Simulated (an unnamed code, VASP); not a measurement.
# One calculation of La4HfO, two programs

```
La Hf O
1.0
     0.00000    4.29321    4.29321
     4.29321    0.00000    4.29321
     4.29321    4.29321    0.00000
La Hf O
4 1 1
Direct
  0.86994 0.37669 0.37669
  0.37669 0.37669 0.37669
  0.37669 0.86994 0.37669
  0.37669 0.37669 0.86994
  0.75000 0.75000 0.75000
  0.00000 0.00000 0.00000
```

Change from the starting cell: species swapped into the ZrAlCo4 type (F-43m, No. 216).

Alike in both runs: task single point; functional PBE; k mesh 4 × 4 × 4; occupations gaussian, width 0.1 eV; no spin polarisation.

```csv
,VASP,unnamed code
version,VASP 6.6.1,unnamed code
potentials or method,"VASP PAW PBE potentials, release 64 (La, Hf_pv, O)","scalar-relativistic, plane waves, PAW"
plane-wave cutoff (eV),520,420
valence electrons in the cell,60,76
```

```tsv
	VASP	unnamed code	unnamed code less VASP
gap on the k mesh at the Fermi level (eV)	none	none	-
pressure (GPa)	5.3	5.4	+0.09
rms of the force components (eV/Å)	0.123	0.133	+0.0101
```

Atom by atom the forces differ by 0.010 eV/Å (rms over components). A gap of «none» marks a metal or a gap that the smearing closes. VASP's potentials hold 60 valence electrons a cell and the unnamed code's 76, so a difference there can come from the potentials and not from the codes.

Neither program's run includes spin-orbit coupling.

Time and hardware:

- unnamed code: 3.1 s of wall time on 1 thread of an AMD EPYC 9R45 (Zen 5), started by `dft run input.yaml --threads 1 --pin off --max-ram 2560MiB --backend cpu --events-out ev --progress --plain --runs-dir out`.

Each run was timed once on a shared host, so it is rough. A run may also have computed things that aren't shown. The unnamed code was a development build.
